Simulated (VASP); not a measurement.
A run of VASP 6.6.1 is set up as follows.

The input INCAR:

```
SYSTEM = BaTiO3
ALGO     = Normal         ! electronic algorithm
EDIFF    = 1E-6           ! SCF threshold, eV
ENCUT    = 600            ! plane-wave cutoff, eV
GGA      = PS             ! functional
GGA_COMPAT= .False.      
ISIF     = 2              ! what is computed and relaxed
ISMEAR   = 0              ! smearing method
LASPH    = .True.         ! aspherical terms in the spheres
LCHARG   = .True.         ! write CHGCAR
LELF     = .True.         ! ELF
LREAL    = .False.        ! projectors in reciprocal space
LVHAR    = .True.       
LWAVE    = .False.        ! write WAVECAR
NBANDS   = 28             ! bands
NELM     = 120            ! most SCF steps
PREC     = Accurate       ! precision mode
SIGMA    = 0.02           ! smearing width, eV
```

KPOINTS

```
k-points
0
Gamma
  8 8 8
  0 0 0
```

File POSCAR:

```
BaTiO3
1.0
    3.9701864732      0.0000000000      0.0000000000
    0.0000000000      3.9701864732      0.0000000000
    0.0000000000      0.0000000000      3.9701864732
Ba Ti O
1 1 3
Direct
    0.0000000000      0.0000000000      0.0000000000
    0.5000000000      0.5000000000      0.5000000000
    0.5000000000      0.5000000000      0.0000000000
    0.0000000000      0.5000000000      0.5000000000
    0.5000000000      0.0000000000      0.5000000000
```

Potentials or basis: VASP PAW PBE potentials, release 64 (Ba_sv, Ti_sv, O).

The run is started by

```bash
$ cat potpaw_PBE.64/Ba_sv/POTCAR potpaw_PBE.64/Ti_sv/POTCAR potpaw_PBE.64/O/POTCAR > POTCAR
$ mpirun -np 1 vasp_std > vasp.out
```

(1) Predict the band gap on the k mesh.

(2) Predict the pressure.

## Answers

(1) 1.75 eV (least direct gap 1.87 eV).

(2) 1.8 GPa.

Caveat: the PAW data sets were made with another functional, which shifts forces and pressure a little; spin-orbit coupling is left out, which moves the levels of the heavy elements.

Run time: the PBEsol single point behind this (5 atoms in its input) took 56 s (wall time) on one MPI rank of Intel Xeon (Emerald Rapids). The host was shared, so the time is rough.
